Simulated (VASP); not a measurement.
A run of VASP 6.6.1:

The input INCAR:

```
PREC = Accurate
ENCUT = 600
EDIFF = 1E-6
ISMEAR = 0
SIGMA = 0.0161
LREAL = F
LASPH = T
NELM = 120
ALGO = Normal
ISIF = 2
LWAVE = F
LCHARG = T
GGA = PE
LELF = T
LVHAR = T
NBANDS = 26
GGA_COMPAT = F
```

KPOINTS

```
Automatic mesh
0
Gamma
  5 5 5
```

Contents of POSCAR:

```
TeIr2O2
1.0
    0.0000000000      3.5287810000      0.0000000000
    3.5287810000      0.0000000000      0.0000000000
    1.7643900000      1.7643900000     -5.5777480000
Te O Ir
1 2 2
Direct
    0.0000000000      0.0000000000      0.0000000000
    0.2500000000      0.7500000000      0.5000000000
    0.7500000000      0.2500000000      0.5000000000
    0.3383900000      0.3383900000      0.3232200000
    0.6616100000      0.6616100000      0.6767800000
```

Potentials or basis: VASP PAW PBE potentials, release 64 (Te, O, Ir).

Run with:

```bash
$ cat potpaw_PBE.64/Te/POTCAR potpaw_PBE.64/O/POTCAR potpaw_PBE.64/Ir/POTCAR > POTCAR
$ mpirun -np 1 vasp_std > vasp.out
```

Hardware: 1 thread of Intel Xeon 8481C, with other jobs on the host.

Q: How long does it take, and how much memory?

A: Run time: 45 s on 1 thread of Intel Xeon 8481C, on a shared host, peak memory 0.21 GiB. Counts: scf iterations 14, k points 18.
